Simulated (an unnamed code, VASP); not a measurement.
## Si2W in VASP and in the unnamed code

File INCAR:

```
SYSTEM = Si2W
  PREC = Accurate
  ENCUT = 520
  EDIFF = 1E-6
  ISMEAR = -1
  SIGMA = 0.03
  LREAL = .False.
  LASPH = .True.
  NELM = 80
  ALGO = Normal
  ISIF = 2
  LWAVE = .False.
  LCHARG = .False.
  GGA = PS
  NBANDS = 18
```

KPOINTS

```
Automatic mesh
0
Gamma
  18 18 18
  0 0 0
```

File POSCAR:

```
Si2W
1.0
   -1.6006287224      1.6006287224      3.9268226440
    1.6006287224     -1.6006287224      3.9268226440
    1.6006287224      1.6006287224     -3.9268226440
Si W
2 1
Direct
    0.3330000000      0.3330000000      0.0000000000
    0.6670000000      0.6670000000      0.0000000000
    0.0000000000      0.0000000000      0.0000000000
```

Input for the unnamed code:

```yaml
crystal:
  lattice:
    - [-1.6006287224, 1.6006287224, 3.926822644]
    - [1.6006287224, -1.6006287224, 3.926822644]
    - [1.6006287224, 1.6006287224, -3.926822644]
  atoms:
    - { symbol: Si, position: [0.333, 0.333, 0.0] }
    - { symbol: Si, position: [0.667, 0.667, 0.0] }
    - { symbol: W, position: [0.0, 0.0, 0.0] }
kpoints:
  mp_grid: { grid: [18, 18, 18] }
  band_path:
    path:
      - [0.0, 0.0, 0.0]
      - [0.0, 0.0, 0.5]
      - [0.25, 0.25, 0.25]
      - [0.0, 0.5, 0.0]
      - [0.0, 0.0, 0.0]
      - [0.5, 0.5, -0.5]
      - [0.2915373367, 0.7084626633, -0.2915373367]
      - [-0.2915373367, 0.2915373367, 0.2915373367]
      - [0.0, 0.0, 0.0]
    npoints: 5
scf:
  occupations: { method: fermi_dirac, width: 0.03 }
hamiltonian:
  xc: pbesol
  pseudopotentials: { kind: all_electron, lapw: { basis_error: 0.0005 } }
output:
  forces: true
  stress: true
  eigenvalues: true
```

Change from the starting cell: volume scaled by 0.99.

Alike in both runs: task single point; functional PBEsol; k mesh 18 × 18 × 18; occupations fermi-dirac, width 0.03 eV; no spin polarisation.

|  | VASP | unnamed code |
| --- | --- | --- |
| version | VASP 6.6.1 | unnamed code |
| potentials or method | VASP PAW PBE potentials, release 64 (Si, W_sv), cutoff 520 eV | all-electron LAPW, scalar-relativistic |

VASP gave:

- pressure (GPa): -1.0
- traceless stress, the component that is largest in VASP (GPa): -1.67
- rms of the force components (eV/Å): 0.120

Task: Estimate the unnamed code's values.

Result: Pressure (GPa): -1.3; traceless stress, the component that is largest in VASP (GPa): -1.66; rms of the force components (eV/Å): 0.123.

VASP's potentials were made for PBE, not for PBEsol. Atom by atom the forces differ by 0.003 eV/Å (rms over components). The unnamed code ran all-electron here, and VASP with PAW potentials.

Neither program's run includes spin-orbit coupling.

Cost of the runs:

|  | VASP | unnamed code |
| --- | --- | --- |
| wall time | not given | 240 s |
| run on | 1 core | 1 thread |
| processor | Intel Xeon 8259CL | Arm Neoverse V1 |
| launch command | `mpirun -np 1 vasp_std > vasp.out` | `dft run input.yaml --threads 1 --pin off --max-ram 4096MiB --backend cpu --events-out ev --progress --plain --runs-dir out` |

Each run was timed once on a host shared with other jobs, which can slow it. A run may also have computed things that aren't shown. The unnamed code was a development build. These times show the scale of the cost.
